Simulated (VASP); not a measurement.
# LiZn12 (a cell with a defect) in VASP: further runs

The runs below take LiZn12 (a cell with a defect) through single point, with PBEsol.

Program: VASP 6.6.1. These are calculated values, not measurements. Logs are shortened: lines on timing, memory, paths and dates and some standing lists are left out, and cuts for length are marked.

## Step 1: The cell of the first run

The cell holds a defect, 13 atoms: a = 5.320 Å, b = 7.980 Å, c = 4.937 Å, α = 90.00°, β = 90.00°, γ = 120.00°.

## Step 2: Single point, PBEsol

The input, INCAR:

```
PREC     = Accurate       # precision mode
ENCUT    = 520            # plane-wave cutoff, eV
EDIFF    = 1E-6           # SCF threshold, eV
ISMEAR   = -1             # smearing method
SIGMA    = 0.05           # smearing width, eV
LREAL    = F              # projectors in reciprocal space
LASPH    = T              # aspherical terms in the spheres
NELM     = 100            # most SCF steps
ALGO     = Normal         # electronic algorithm
ISIF     = 2              # what is computed and relaxed
LWAVE    = F              # write WAVECAR
LCHARG   = F              # write CHGCAR
GGA      = PS             # functional
NBANDS   = 86             # bands
```

The input, KPOINTS:

```
regular mesh
0
Gamma
  3 2 3
```

The input, POSCAR:

```
LiZn12
1.0
    5.3200000000      0.0000000000      0.0000000000
   -3.9900000000      6.9108830000      0.0000000000
    0.0000000000      0.0000000000      4.9369600000
Zn Li
12 1
Direct
   -0.1053893604      0.0774870425      0.1202186708
    0.1465987456      0.1676971058      0.5697331888
   -0.0030790417      0.3839791503     -0.0922531662
    0.1960353584      0.6219823057      0.5230171335
   -0.2324510186      0.5602980538      0.1778727807
    0.2954552087      0.9310494789      0.2948489917
    0.5699659534     -0.0009770052     -0.2695541708
    0.7584227122      0.2871005796      0.4252271526
    0.4283445790      0.2200355248      0.0046208693
    0.5814988914      0.5011944475      0.6853191953
    0.4441361038      0.7066848732      0.0126981467
    0.7450777602      0.8107726163      0.4420542532
    1.0275079078      0.8470923267      0.8515410545
```

Potentials or basis: VASP PAW PBE potentials, release 64 (Zn, Li_sv).

Run with:

```
> cat potpaw_PBE.64/Zn/POTCAR potpaw_PBE.64/Li_sv/POTCAR > POTCAR
> mpirun -np 1 vasp_std > vasp.out
```

OUTCAR:

```text
PREC = Accurate
   ENCUT = 520
   EDIFF = 1E-6
   ISMEAR = -1
   LREAL = F
   LASPH = T
   NELM = 100
   ISIF = 2
   GGA = PS

 ion  position               nearest neighbor table
   1  0.895  0.077  0.120-  12 2.45   7 2.45   3 2.46   2 2.51   9 2.54   8 2.61  13 2.63  11 2.77
                             6 2.92   2 2.96   6 3.02
   2  0.147  0.168  0.570-   1 2.51   9 2.53  10 2.57  12 2.64  13 2.69   6 2.74   8 2.77   7 2.78
                             3 2.79   1 2.96   8 2.98
   3  0.997  0.384  0.908-   1 2.46   4 2.51  11 2.54   8 2.63   5 2.64   9 2.67   8 2.78   2 2.79
                             7 2.90  10 2.97  10 3.01
   4  0.196  0.622  0.523-   3 2.51   6 2.52  12 2.56   8 2.56  11 2.67   5 2.69  11 2.77  10 2.78
                             7 2.84  10 3.02
   5  0.768  0.560  0.178-  12 2.44   8 2.48   9 2.54  13 2.57  10 2.58   3 2.64  11 2.65  10 2.65
                             4 2.69   6 2.94
   6  0.295  0.931  0.295-   9 2.50   7 2.50  13 2.51   4 2.52  11 2.68  12 2.69   2 2.74   8 2.75
                             1 2.92   5 2.94   1 3.02
   7  0.570  0.999  0.730-   1 2.45   8 2.50   6 2.50  11 2.50  12 2.56  13 2.58   9 2.62   2 2.78
                             4 2.84   3 2.90
   8  0.758  0.287  0.425-   5 2.48   7 2.50   4 2.56   9 2.60   1 2.61   3 2.63  10 2.66   6 2.75
                             2 2.77   3 2.78   2 2.98
   9  0.428  0.220  0.005-   6 2.50  10 2.52   2 2.53   1 2.54   5 2.54   8 2.60   7 2.62   3 2.67
                            13 2.76
  10  0.581  0.501  0.685-  12 2.48   9 2.52   2 2.57   5 2.58   5 2.65  11 2.65   8 2.66  13 2.72
                             4 2.78   3 2.97   3 3.01   4 3.02
  11  0.444  0.707  0.013-   7 2.50  12 2.53   3 2.54   5 2.65  10 2.65   4 2.67   6 2.68   4 2.77
                             1 2.77
  12  0.745  0.811  0.442-   5 2.44  13 2.45   1 2.45  10 2.48  11 2.53   7 2.56   4 2.56   2 2.64
                             6 2.69
  13  0.028  0.847  0.852-  12 2.45   6 2.51   5 2.57   7 2.58   1 2.63   2 2.69  10 2.72   9 2.76

  LATTYP: Found a simple monoclinic cell.
 ALAT       =     5.3200000000
 B/A-ratio  =     0.9280000000
 C/A-ratio  =     1.3228757068
 COS(beta)  =    -0.1889822292

  Lattice vectors:

 A1 = (   5.3200000000,   0.0000000000,   0.0000000000)
 A2 = (   0.0000000000,   0.0000000000,   4.9369600000)
 A3 = (  -1.3300000000,  -6.9108830000,   0.0000000000)

Analysis of symmetry for initial positions (statically):
=====================================================================
 Subroutine PRICEL returns:
[... 162 lines left out ...]
   EMIN   =  10.00;   EMAX   =-10.00  energy-range for DOS
   EFERMI =   0.00;   METHOD = LEGACY
   ISMEAR =    -1;   SIGMA  =   0.05  broadening in eV -4-tet -1-fermi 0-gaus
   EFERMI_NEDOS =   21; number of points for ismear=-14 and -15
   IALGO  =     38    algorithm
   IMIX   =      4    mixing-type and parameters
     AMIX     =   0.40;   BMIX     =  1.00
     AMIX_MAG =   1.60;   BMIX_MAG =  1.00
  volume/ion in A,a.u.               =      13.96        94.22
  Fermi-wavevector in a.u.,A,eV,Ry     =   1.525969  2.883663 31.682269  2.328581
  Thomas-Fermi vector in A             =   2.634067
   LORBIT       =      0    0 simple, 1 ext, 2 COOP (PROOUT), +10 PAW based schemes
   GGA     = PS    functional components
   LHFCALC =     F    Hartree Fock is set to
   AEXX    =    0.0000 exact exchange contribution
   IVDW    =     0    specifies the selected vdW correction
   LEPSILON=     F    determine dielectric tensor
   LRPA    =     F    only Hartree local field effects (RPA)
 non-spin polarized calculation
  energy-cutoff  :      520.00
  volume of cell :      181.51
 maximum number of plane-waves:      4924
   NGX = 19   NGY = 29   NGZ = 19

 number of electron     147.0000002 magnetization

 Free energy of the ion-electron system (eV)
  ---------------------------------------------------
  ext. energy  EPLUGINS =         0.00000000
  ---------------------------------------------------
  free energy    TOTEN  =       -20.51943884 eV

  energy without entropy =      -20.48506937  energy(sigma->0) =      -20.50225411

 E-fermi :   3.4376     XC(G=0): -11.8264

 val. band max:        3.4250182503   @ k =   0.3333   0.5000   0.0000
 cond. band min:       3.4490637253   @ k =   0.0000   0.0000   0.3333
 fundamental gap:      0.0240454750
 Fermi energy:         3.4375962567

 k-point     1 :       0.0000    0.0000    0.0000
  band No.  band energies     occupation
      1     -42.0895      2.00000
      2      -7.4633      2.00000
      3      -5.3838      2.00000
      4      -5.3432      2.00000
      5      -5.3229      2.00000
      6      -5.2504      2.00000
[... 869 lines left out ...]
     84       9.3235      0.00000
     85       9.5295      0.00000
 [bands above 85 left out]

------------------------ aborting loop because EDIFF is reached ----------------------------------------

  FORCE on cell =-STRESS in cart. coord.  units (eV):
  Direction    XX          YY          ZZ          XY          YZ          ZX
  --------------------------------------------------------------------------------------
  -------------------------------------------------------------------------------------
  Total       -1.2887731      7.8906086      8.8741311     -3.3375869     -1.1648682      1.2605887
  in kB      -11.3758083     69.6492274     78.3306343    -29.4603827    -10.2821181     11.1270288
  external PRESSURE =      45.5346845 kB  Pullay stress =       0.0000000 kB

 VOLUME and BASIS-vectors are now :
 -----------------------------------------------------------------------------
  energy-cutoff  :      520.00
  volume of cell :      181.51
      direct lattice vectors                 reciprocal lattice vectors
     5.320000000  0.000000000  0.000000000     0.187969925  0.108524482  0.000000000
    -3.990000000  6.910883000  0.000000000     0.000000000  0.144699310  0.000000000
     0.000000000  0.000000000  4.936960000     0.000000000  0.000000000  0.202553798

 POSITION                                       TOTAL-FORCE (eV/Angst)
 -----------------------------------------------------------------------------------
      4.45016      0.53550      0.59351         0.040496     -0.005589     -0.006187
      0.11079      1.15894      2.81275         0.002361      0.003459      0.008062
      3.77154      2.65363      4.48151         0.031732     -0.007427     -0.006788
     -1.43880      4.29845      2.58211         0.009205      0.013116      0.015216
      1.84777      3.87215      0.87815         0.018124      0.015724     -0.022865
     -2.14307      6.43437      1.45566        -0.041785      0.003812     -0.002971
     -0.95388      6.90413      3.60618        -0.013407      0.013327      0.004165
      2.88928      1.98412      2.09933        -0.002248     -0.020387      0.010307
      1.40085      1.52064      0.02281        -0.014853     -0.004818     -0.016161
      1.09381      3.46370      3.38339        -0.027401     -0.017646      0.001428
     -0.45687      4.88382      0.06269        -0.018214      0.008721     -0.001250
      0.72883      5.60315      2.18240         0.006489      0.019927      0.013992
     -3.23356      5.85416      4.20402         0.009502     -0.022220      0.003052
 -----------------------------------------------------------------------------------
    total drift:                                0.000331     -0.000610      0.000561

  FREE ENERGIE OF THE ION-ELECTRON SYSTEM (eV)
  ---------------------------------------------------
  free  energy   TOTEN  =       -20.5194388437 eV

  energy  without entropy=      -20.4850693669  energy(sigma->0) =      -20.50225411
```

stdout:

```text
POSCAR found type information on POSCAR ZnLi
 POSCAR found :  2 types and      13 ions
 scaLAPACK will be used
 -----------------------------------------------------------------------------
|                                                                             |
|                                                                             |
|     You enforced a specific xc type in the INCAR file but a different       |
[... 22 lines left out ...]
 -----------------------------------------------------------------------------

 POSCAR, INCAR and KPOINTS ok, starting setup
 FFT: planning ... GRIDC
 FFT: planning ... GRID_SOFT
 FFT: planning ... GRID
 WAVECAR not read
 entering main loop
```

Run time: 2.5 min. Hardware: 1 thread of AMD EPYC 9R45 (Zen 5), shared host; peak memory 0.31 GiB.

Results:

```yaml
Free_energy: -20.5194 eV
Largest_force: 0.042 eV/Å
Band_gap_on_the_k_mesh: zero (an odd number of electrons rules out a gap without spin polarisation)
```

Forces on the atoms (eV/Å):
```
Zn   0.040 -0.006 -0.006
Zn   0.002  0.003  0.008
Zn   0.032 -0.007 -0.007
Zn   0.009  0.013  0.015
Zn   0.018  0.016 -0.023
Zn  -0.042  0.004 -0.003
Zn  -0.013  0.013  0.004
Zn  -0.002 -0.020  0.010
Zn  -0.015 -0.005 -0.016
Zn  -0.027 -0.018  0.001
Zn  -0.018  0.009 -0.001
Zn   0.006  0.020  0.014
Li   0.010 -0.022  0.003
```

Caveat: the k points lie up to 0.45 Å⁻¹ apart, too coarse for converged energies and pressures of a metal; the cutoff is under 1.25 times the usual one of these potentials, so pressure, stress and relaxed cells hold a basis-set (Pulay) error; the PAW data sets were made with another functional, which shifts forces and pressure a little.

## Step 3: Single point, PBEsol

The input, INCAR:

```
SYSTEM = LiZn12
PREC = Accurate
ENCUT = 520
EDIFF = 1E-6
ISMEAR = -1
SIGMA = 0.05
LREAL = .False.
LASPH = .True.
NELM = 100
ALGO = Normal
ISIF = 2
LWAVE = .False.
LCHARG = .False.
GGA = PS
NBANDS = 86
```

The input, KPOINTS:

```
Automatic mesh
0
Gamma
  3 2 3
  0 0 0
```

The input, POSCAR:

```
LiZn12
1.0
    5.3200000000      0.0000000000      0.0000000000
   -3.9900000000      6.9108830000      0.0000000000
    0.0000000000      0.0000000000      4.9369600000
Zn Li
12 1
Direct
   -0.0879258830      0.1132416798      0.0581329401
    0.2109367786      0.1807728477      0.5397856171
   -0.0464151464      0.4684640154     -0.0027749870
    0.1746465832      0.6190525871      0.5611347874
   -0.6085072789      0.4478298938      0.2530504602
    0.3714149756      0.9383026742      0.2705308530
    0.6182887470     -0.0182465830     -0.3319654200
    0.8352413926      0.2903970448      0.4654888838
    0.4848072696      0.2259335023      0.0000810215
    0.5859802912      0.5288759772      0.7171214675
    0.4444903412      0.7296462695      0.0402069290
    0.8479547364      0.7426113277      0.3219795178
    0.9686020342      0.8511936897      0.8614207934
```

Potentials or basis: VASP PAW PBE potentials, release 64 (Zn, Li_sv).

Run with:

```
> cat potpaw_PBE.64/Zn/POTCAR potpaw_PBE.64/Li_sv/POTCAR > POTCAR
> mpirun -np 1 vasp_std > vasp.out
```

It took 2.8 min on 1 thread of AMD EPYC 9R45 (Zen 5), shared host; peak memory 0.31 GiB.

The run converged. Its results:

```yaml
Free_energy: -18.9956 eV
Largest_force: 1.966 eV/Å
Band_gap_on_the_k_mesh: zero (an odd number of electrons rules out a gap without spin polarisation)
```

Forces in eV/Å, atoms in the order of the input:
```
Zn   0.412  0.292  0.544
Zn   0.392 -1.292  0.699
Zn   0.403  0.567  0.170
Zn   0.121  1.166 -0.088
Zn  -0.411 -0.240 -0.517
Zn  -1.518  1.198  0.353
Zn   0.222 -0.729  0.718
Zn  -0.762  0.059 -0.212
Zn  -0.735 -1.338 -0.651
Zn   0.099 -0.433  0.388
Zn   0.899 -0.180 -1.464
Zn  -0.075  0.584  0.721
Li   0.953  0.344 -0.662
```

Levels at points of the mesh, in eV from the Fermi level:
```csv
k point,band 71,band 72,band 73,band 74,band 75,band 76
"(0.00, 0.00, 0.00)",-1.43,-0.94,-0.30,-0.14,0.64,0.86
"(0.00, 0.50, 0.00)",-2.72,-2.26,-1.78,0.30,0.56,1.58
```

Caveat: the k points lie up to 0.45 Å⁻¹ apart, too coarse for converged energies and pressures of a metal; the cutoff is under 1.25 times the usual one of these potentials, so pressure, stress and relaxed cells hold a basis-set (Pulay) error; the atoms stand as in a frame of molecular dynamics; the PAW data sets were made with another functional, which shifts forces and pressure a little.

## Step 4: Single point, PBEsol

The input, INCAR:

```
ALGO = Normal
EDIFF = 1E-7
ENCUT = 520
GGA = PS
ISIF = 2
ISMEAR = -1
LASPH = T
LCHARG = F
LREAL = F
LWAVE = F
NBANDS = 86
NELM = 100
PREC = Accurate
SIGMA = 0.05
```

The input, KPOINTS:

```
k-points
0
Gamma
  3 2 3
```

The input, POSCAR:

```
LiZn12
1.0
    5.3200000000      0.0000000000      0.0000000000
   -3.9900000000      6.9108830000      0.0000000000
    0.0000000000      0.0000000000      4.9369600000
Zn Li
12 1
Direct
   -0.0603417135      0.0760105474      0.0749449054
    0.1737636012      0.1639153781      0.6108617449
   -0.0326312217      0.5295994738     -0.0129836985
    0.2302195965      0.6432752515      0.4597566114
   -0.7005396984      0.4084282718      0.2490196396
    0.3444212749      0.9660704717      0.2800103708
    0.6904636173     -0.0270008912     -0.3871613300
    0.8041964067      0.3315350585      0.5561722193
    0.5310549919      0.2101033978     -0.0228480684
    0.5274978862      0.4821525701      0.6929162886
    0.5088663123      0.7333505718     -0.0418476147
    0.7916974814      0.7477770930      0.4336474268
    1.1781147065      0.8667343956      0.8636893959
```

Run with:

```
> cat potpaw_PBE.64/Zn/POTCAR potpaw_PBE.64/Li_sv/POTCAR > POTCAR
> mpirun -np 1 vasp_std > vasp.out
```

Wall time 3 min (1 thread of AMD EPYC 9R45 (Zen 5), shared host); peak memory 0.31 GiB.

It converged, with:

```yaml
Free_energy: -18.5315 eV
Largest_force: 2.217 eV/Å
Band_gap_on_the_k_mesh: zero (an odd number of electrons rules out a gap without spin polarisation)
```

Forces on the atoms (eV/Å):
```
Zn  -0.059 -0.166  0.591
Zn   0.829 -0.331 -0.713
Zn   0.081 -0.110  0.708
Zn  -0.685  1.012  0.580
Zn   0.489 -0.401 -1.334
Zn  -0.050 -0.488  1.372
Zn  -1.788  0.560  0.345
Zn   0.532 -0.869 -1.240
Zn  -0.064  0.628  0.135
Zn  -0.022 -0.011  1.619
Zn   0.294 -0.175  1.044
Zn   1.285  0.486 -1.739
Li  -0.842 -0.136 -1.368
```

Levels at points of the mesh, in eV from the Fermi level:
| k point | band 70 | band 71 | band 72 | band 73 | band 74 | band 75 | band 76 | band 77 |
| --- | --- | --- | --- | --- | --- | --- | --- | --- |
| (0.00, 0.00, 0.00) | -2.30 | -1.30 | -1.01 | -0.29 | 0.17 | 0.42 | 0.64 | 1.52 |
| (0.00, 0.50, 0.00) | -2.74 | -2.55 | -2.36 | -1.85 | 0.10 | 0.72 | 1.45 | 1.89 |

Caveat: the k points lie up to 0.45 Å⁻¹ apart, too coarse for converged energies and pressures of a metal; the cutoff is under 1.25 times the usual one of these potentials, so pressure, stress and relaxed cells hold a basis-set (Pulay) error; the atoms stand as in a frame of molecular dynamics; the PAW data sets were made with another functional, which shifts forces and pressure a little.

## Step 5: The runs side by side

```tsv
cell	gap on the mesh (eV)	largest force (eV/Å)
as given, atomic positions A	none	0.04
as given, atomic positions B	none	1.97
as given, atomic positions C	none	2.22
```

Alike in all rows: task single point; level PBEsol; potentials or basis VASP PAW PBE potentials, release 64 (Zn, Li_sv); no spin polarisation; k mesh 3 × 2 × 3; cutoff (eV) 520; smearing fermi-dirac 0.05 eV.

Caveats: all runs use coarse meshes; the cutoff is under 1.25 times the usual one of these potentials, so pressure, stress and relaxed cells hold a basis-set (Pulay) error; the PAW data sets were made with another functional, which shifts forces and pressure a little; the atoms stand as in a frame of molecular dynamics (at least some runs).

Total energies depend on the potentials used, so only differences within one code and one set of settings carry meaning.

The gap in the log of VASP goes by the Fermi energy; the results here count the filled bands.